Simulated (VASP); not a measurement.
The system is MoS2, a slab with vacuum.

```
CELL_PARAMETERS angstrom
3.17241 0.00000 0.00000
-1.58620 2.74739 0.00000
0.00000 0.00000 43.38004
ATOMIC_POSITIONS crystal
Mo 0.33333 0.66667 0.25088
Mo 0.66667 0.33333 0.39457
S 0.66667 0.33333 0.28676
S 0.66667 0.33333 0.21503
S 0.33333 0.66667 0.43043
S 0.33333 0.66667 0.35870
```

Base run:

| Quantity | Value |
| --- | --- |
| Program | VASP 6.6.1 |
| Functional | PBE |
| Potentials or basis | VASP PAW PBE potentials, release 64 (Mo_sv, S) |
| Cutoff | 520 eV |
| k mesh | 12 × 12 × 1 |
| Occupations | gaussian, width 0.01 eV |
| Spin | no spin polarisation |

Its results: band gap on the k mesh 1.25 eV, indirect (least direct gap 1.67 eV); largest force 0.201 eV/Å.

Question: The run is repeated on the same cell with these changes: functional from PBE to r2SCAN. What comes out?

Answer: Band gap on the k mesh 1.33 eV, indirect (least direct gap 1.78 eV); largest force 0.047 eV/Å.

Caveats: the PAW data sets were made with another functional, which shifts forces and pressure a little (some runs).

A k mesh can miss the band edges.

Wall times with 6 atoms in the input: PBE single point, 3.8 min; r2SCAN single point, 13 min. They ran on one MPI rank of Intel Xeon 6975P-C (Granite Rapids). Launch command: `mpirun -np 1 vasp_std > vasp.out`. The times give a sense of scale, and aren't a controlled comparison. The hosts were shared with other jobs, which can slow a run.
